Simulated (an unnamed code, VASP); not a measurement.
One calculation of BP, two programs

POSCAR

```
BP
1.0
   -0.0058559223      2.2850744763      2.2850744763
    2.2850744763     -0.0058559223      2.2850744763
    2.2850744763      2.2850744763     -0.0058559223
B P
1 1
Direct
   -0.0004066127     -0.0004066127     -0.0004066127
    0.2504066127      0.2504066127      0.2504066127
```

INCAR.step1

```
PREC = Accurate
ENCUT = 500
ISMEAR = 0
SIGMA = 0.02
LREAL = False
LASPH = True
NELM = 120
GGA = PE
ALGO = Normal
EDIFF = 1E-5
LWAVE = True
LCHARG = False
GGA_COMPAT = False
IBRION = 2
EDIFFG = -0.01
NELMIN = 4
NSW = 100
```

Contents of INCAR.step2:

```
PREC = Accurate
ENCUT = 500
EDIFF = 1E-7
ISMEAR = 0
SIGMA = 0.02
LREAL = False
LASPH = True
NELM = 120
ALGO = Normal
ISIF = 2
LWAVE = False
LCHARG = False
METAGGA = R2SCAN
LMIXTAU = True
IBRION = 2
NSW = 60
EDIFFG = -0.002
ISTART = 1
GGA_COMPAT = False
NELMIN = 4
```

File KPOINTS:

```
regular mesh
0
Gamma
  9 9 9
```

Input for the unnamed code:

```yaml
crystal:
  lattice:
    - [-0.0058559148, 2.2850744806, 2.2850744806]
    - [2.2850744806, -0.0058559148, 2.2850744806]
    - [2.2850744806, 2.2850744806, -0.0058559148]
  atoms:
    - { symbol: B, position: [-0.0004066126, -0.0004066126, -0.0004066126] }
    - { symbol: P, position: [0.2504066126, 0.2504066126, 0.2504066126] }
basis:
  ecutwfc: 500
kpoints:
  mp_grid: { grid: [9, 9, 9] }
hamiltonian:
  xc: r2scan
  pseudopotentials: { kind: paw, paw: { folder: soft_1 } }
scf:
  occupations: { method: gaussian, width: 0.02 }
output:
  forces: true
  stress: true
  eigenvalues: true
relax:
  adjacent_minimum: "off"
  f_tol: 0.002
  max_steps: 40
```

Change from the starting cell: strained cell.

Alike in both runs: task relaxation of the atoms; functional r2SCAN; k mesh 9 × 9 × 9; occupations gaussian, width 0.02 eV; no spin polarisation.

|  | VASP | unnamed code |
| --- | --- | --- |
| version | VASP 6.6.1 | unnamed code |
| potentials or method | VASP PAW PBE potentials, release 64 (B, P), cutoff 500 eV | scalar-relativistic, plane waves, PAW |
| valence electrons in the cell | 8 | 8 |

The unnamed code gave:

```
gap on the k mesh at the Fermi level, each at its own relaxed structure (eV) : 1.45
```

Task: Estimate VASP's values.

Result: gap on the k mesh at the Fermi level, each at its own relaxed structure (eV): 1.48.

VASP's potentials were made for PBE, not for r2SCAN. The unnamed code's warnings: stress scf threshold loose.

How long it took:

- unnamed code: 3.8 s of wall time on 4 threads of an AMD EPYC 7R13 (Zen 3), started by `dft run input.yaml --threads 4 --pin off --max-ram 10240MiB --backend cpu --events-out ev --progress --plain --runs-dir out`.

Each time is that of a single run on a host shared with other jobs, which can slow it. The unnamed code's time covers its whole relaxation, of 4 steps. The unnamed code was a development build. These times show the scale of the cost.
